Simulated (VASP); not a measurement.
Wanted: the native input for a VASP 6.6.1 run.

| Item | Value |
| --- | --- |
| Task | single point |
| Functional | PBE |
| Potentials or basis | VASP PAW PBE potentials, release 64 (Tm_3, Si, O), 4f in core |
| Cutoff | 600 eV |
| k mesh | 4 × 4 × 3 |
| Occupations | gaussian, width 0.15 eV |
| Spin | no spin polarisation |
| Dipole correction | no |
| Further INCAR settings | ALGO = Normal; EDIFF = 1e-06; NBANDS = 22 |

The structure of Tm2SiO lies in POSCAR:

```
Tm2SiO
1.0
    3.3963158446     -3.4042576963      0.0000000000
    3.3963158446      3.4042576963      0.0000000000
    0.0000000000      0.0000000000      3.0357756159
Tm Si O
2 1 1
Direct
    0.0000000000      0.5000000000      0.5195879096
    0.5000000000      0.0000000000      0.4804120904
    0.0000000000      0.0000000000      0.0000000000
    0.5000000000      0.5000000000      0.0000000000
```

The cell was generated, and may not be a known phase.

One way to write it, as run:

INCAR

```
ALGO = Normal
EDIFF = 1E-6
ENCUT = 600
GGA = PE
GGA_COMPAT = False
ISIF = 2
ISMEAR = 0
LASPH = True
LCHARG = False
LMAXMIX = 6
LREAL = False
LWAVE = False
NBANDS = 22
NELM = 200
PREC = Accurate
SIGMA = 0.15
```

KPOINTS

```
k-points
0
Gamma
  4 4 3
```

Potentials or basis: VASP PAW PBE potentials, release 64 (Tm_3, Si, O), 4f in core.

Run with:

```sh
$ cat potpaw_PBE.64/Tm_3/POTCAR potpaw_PBE.64/Si/POTCAR potpaw_PBE.64/O/POTCAR > POTCAR
$ mpirun -np 1 vasp_std > vasp.out
```

It gave:

```yaml
Pressure: 0.7 GPa
Largest_force: 0.028 eV/Å
Band_gap_on_the_k_mesh: zero (bands 14 and 15 overlap by 0.28 eV)
```

Caveat: the k points lie up to 0.69 Å⁻¹ apart; spin-orbit coupling is left out, which moves the levels of the heavy elements; the 4f electrons are frozen in the core, so they carry no moment and show no levels; the run has no spin polarisation.

Run time: 25 s on 1 thread of AMD EPYC 7R43 64-Core Processor (Zen 3), with other jobs on the host, peak memory 0.17 GiB.
